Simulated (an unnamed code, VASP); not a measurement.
**Two plane-wave programs on La3Si2O**

```
La Si O
1.0
     3.43568   -4.87801    0.00000
     3.43568    4.87801    0.00000
     0.00000    0.00000    4.80442
La Si O
3 2 1
Direct
  0.00000 0.50000 0.00000
  0.50000 0.00000 0.00000
  0.50000 0.50000 0.00000
  0.77128 0.77128 0.50000
  0.22872 0.22872 0.50000
  0.50000 0.50000 0.50000
```

Alike in both runs: task relaxation of cell and atoms; functional PBE; k mesh 4 × 4 × 4; occupations gaussian, width 0.1 eV; no spin polarisation.

|  | VASP | unnamed code |
| --- | --- | --- |
| version | VASP 6.6.1 | unnamed code |
| potentials or method | VASP PAW PBE potentials, release 64 (La, Si, O) | scalar-relativistic, plane waves, PAW |
| plane-wave cutoff (eV) | 600 | 420 |
| valence electrons in the cell | 47 | 47 |

The unnamed code gave:

```
gap on the k mesh at the Fermi level, each at its own relaxed structure (eV)  : none
relaxed volume (Å³/atom)                                                      : 39.15
relaxed length of the cell vector where the two differ most in proportion (Å) : 8.086
```

**Question.** Which values does VASP return?

**Answer.** gap on the k mesh at the Fermi level, each at its own relaxed structure (eV): none; relaxed volume (Å³/atom): 34.92; relaxed length of the cell vector where the two differ most in proportion (Å): 6.821.

A gap of «none» marks a metal or a gap that the smearing closes. One of these differences is far larger than is usual between the two programs; its cause wasn't traced.

Neither program's run includes spin-orbit coupling. Noted on VASP's run: the volume moved by over 15 %.

How long it took:

|  | VASP | unnamed code |
| --- | --- | --- |
| wall time | not given | 6.2 min |
| run on | 1 core | 1 thread |
| processor | Intel Xeon 6975P-C (Granite Rapids) | Arm Neoverse V1 |
| launch command | `mpirun -np 1 vasp_std > vasp.out` | `dft run input.yaml --threads 1 --pin off --max-ram 2560MiB --backend cpu --events-out ev --progress --plain --runs-dir out` |

Each time is that of a single run on a host shared with other jobs, which can slow it. The unnamed code's time covers its whole relaxation, of 29 steps. The unnamed code was a development build.
